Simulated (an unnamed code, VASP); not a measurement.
# One calculation of PtS2, two programs

File INCAR:

```
SYSTEM = PtS2
ALGO = Normal
DIPOL = 0.5 0.5 0.303
EDIFF = 1E-6
ENCUT = 520
GGA = PE
IDIPOL = 3
ISIF = 2
ISMEAR = -1
LASPH = .True.
LCHARG = .False.
LDIPOL = .True.
LREAL = .False.
LWAVE = .False.
NBANDS = 18
NELM = 100
PREC = Accurate
SIGMA = 0.02
```

File KPOINTS:

```
k-points
0
Gamma
  12 12 1
  0 0 0
```

Contents of POSCAR:

```
PtS2
1.0
    3.5733832589      0.0000000000      0.0000000000
   -1.7866916295      3.0946406797      0.0000000000
    0.0000000000      0.0000000000     29.6849614792
Pt S
1 2
Direct
    0.0000000000      0.0000000000      0.3031838194
    0.3333333333      0.6666666667      0.3443052543
    0.6666666667      0.3333333333      0.2620623845
```

Input for the unnamed code:

```yaml
crystal:
  lattice:
    - [3.5733832589, 0.0, 0.0]
    - [-1.7866916295, 3.0946406797, 0.0]
    - [0.0, 0.0, 29.6849614792]
  atoms:
    - { symbol: Pt, position: [0.0, 0.0, 0.3031838194] }
    - { symbol: S, position: [0.3333333333, 0.6666666667, 0.3443052543] }
    - { symbol: S, position: [0.6666666667, 0.3333333333, 0.2620623845] }
  periodic: [true, true, false]
kpoints:
  mp_grid: { grid: [12, 12, 1] }
  band_path:
    path:
      - [0.0, 0.0, 0.0]
      - [0.5, 0.0, 0.0]
      - [0.3333333333, 0.3333333333, 0.0]
      - [0.2, 0.0, 0.0]
      - [0.166667, 0.166667, 0.0]
      - [0.0, 0.236979, 0.0]
    npoints: 1
hamiltonian:
  xc: pbe
scf:
  occupations: { method: fermi_dirac, width: 0.02 }
  n_extra_bands: 4
output:
  forces: true
  stress: true
  eigenvalues: true
  write_density: true
  write_potential: true
  elf: true
  volumetric_format: npy
```

Change from the starting cell: hydrostatic strain +1.0%.

Alike in both runs: task single point; functional PBE; k mesh 12 × 12 × 1; occupations fermi-dirac, width 0.02 eV; no spin polarisation.

```csv
,VASP,unnamed code
version,VASP 6.6.1,unnamed code
potentials or method,"VASP PAW PBE potentials, release 64 (Pt, S)","plane waves, PAW"
plane-wave cutoff (eV),520,420
valence electrons in the cell,22,30
```

```csv
,VASP,unnamed code,unnamed code less VASP
gap on the k mesh at the Fermi level (eV),1.78,1.77,-0.005
rms of the force components (eV/Å),0.033,0.051,+0.0177
```

Atom by atom the forces differ by 0.018 eV/Å (rms over components). With one functional, cell and mesh, what is left measures potentials, basis and numerics. VASP's potentials hold 22 valence electrons a cell and the unnamed code's 30, so a difference there can come from the potentials and not from the codes.

Neither program's run includes spin-orbit coupling.

How long it took:

- unnamed code: 4.3 s of wall time on 2 threads of an AMD EPYC 7R13 (Zen 3), started by `dft run input.yaml --threads 2 --pin off --max-ram 20275MiB --backend cpu --events-out ev --progress --plain --runs-dir out`.

Each time is that of a single run on a shared host, so it is rough. A run may also have computed things that aren't shown. The unnamed code was a development build.
